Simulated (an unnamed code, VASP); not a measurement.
# SnO2: VASP beside the unnamed code

```xyz
3
Lattice="1.6171 0.9336 4.8006 -1.6171 0.9336 4.8006 0.0000 -1.8673 4.8006" Properties=species:S:1:pos:R:3 pbc="T T T"
Sn    0.0000    0.0000    7.2009
O     0.0000    0.0000   10.9861
O     0.0000    0.0000    3.4157
```

Alike in both runs: functional r2SCANh; k mesh 5 × 5 × 5; occupations fermi-dirac, width 0.05 eV; no spin polarisation.

|  | VASP | unnamed code |
| --- | --- | --- |
| version | VASP 6.6.1 | unnamed code |
| potentials or method | VASP PAW PBE potentials, release 64 (Sn_d, O) | unnamed-code PAW |
| plane-wave cutoff (eV) | 520 | 500 |
| valence electrons in the cell | 26 | 26 |
| task | single point | band structure |

```csv
,VASP,unnamed code,unnamed code less VASP
gap on the k mesh at the Fermi level (eV),3.25,3.25,-0.001
least direct gap on the mesh (eV),3.36,3.36,-0.001
pressure (GPa),-8.5,-9.4,-0.87
"traceless stress, the component that is largest in VASP (GPa)",1.05,1.63,+0.580
rms of the force components (eV/Å),0.367,0.404,+0.0373
```

VASP's potentials were made for PBE, not for r2SCANh. Atom by atom the forces differ by 0.037 eV/Å (rms over components). The functional is the same, so the differences come from potentials, cutoffs and numerics.

The k mesh is coarse, so the values compare programs but aren't converged.

Run times:

- unnamed code: 53 s of wall time on 1 NVIDIA H100 GPU, with 2 threads of an AMD EPYC 7R13 (Zen 3).

Each time is that of a single run on a host shared with other jobs, which can slow it. A time includes anything else that the run computed. The unnamed code was a development build.
